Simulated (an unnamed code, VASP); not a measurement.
## Ti in VASP and in the unnamed code

```
CELL_PARAMETERS angstrom
2.86563 0.00000 0.00000
-1.43282 2.48171 0.00000
0.00000 0.00000 4.52759
ATOMIC_POSITIONS crystal
Ti 0.33333 0.66667 0.25000
Ti 0.66667 0.33333 0.75000
```

Alike in both runs: functional LDA; k mesh 15 × 15 × 8; occupations gaussian, width 0.1 eV; no spin polarisation.

The unnamed code relaxed the structure, and its values are those at the end. VASP's run is a single point on that final structure, the one shown.

|  | VASP | unnamed code |
| --- | --- | --- |
| version | VASP 6.6.1 | unnamed code |
| potentials or method | VASP PAW LDA potentials, release 64 (Ti_sv), cutoff 520 eV | scalar-relativistic, plane waves, PAW |
| valence electrons in the cell | 24 | 24 |

VASP gave:

* gap on the k mesh at the Fermi level (eV): none
* pressure (GPa): -0.4

Estimate the unnamed code's values.

gap on the k mesh at the Fermi level (eV): none; pressure (GPa): 0.0.

LDA's correlation is that of Perdew and Zunger in VASP and of Perdew and Wang (1992) in the unnamed code. A gap of «none» marks a metal or a gap that the smearing closes.

Run times:

- unnamed code: 7.2 s of wall time on 4 threads of an Arm Neoverse V2, started by `dft run input.yaml --threads 4 --pin off --max-ram 10240MiB --backend cpu --events-out ev --progress --plain --runs-dir out`.

Each time is that of a single run on a host shared with other jobs, which can slow it. The unnamed code's time covers its whole relaxation, of 4 steps. The unnamed code was a development build. These times show the scale of the cost.
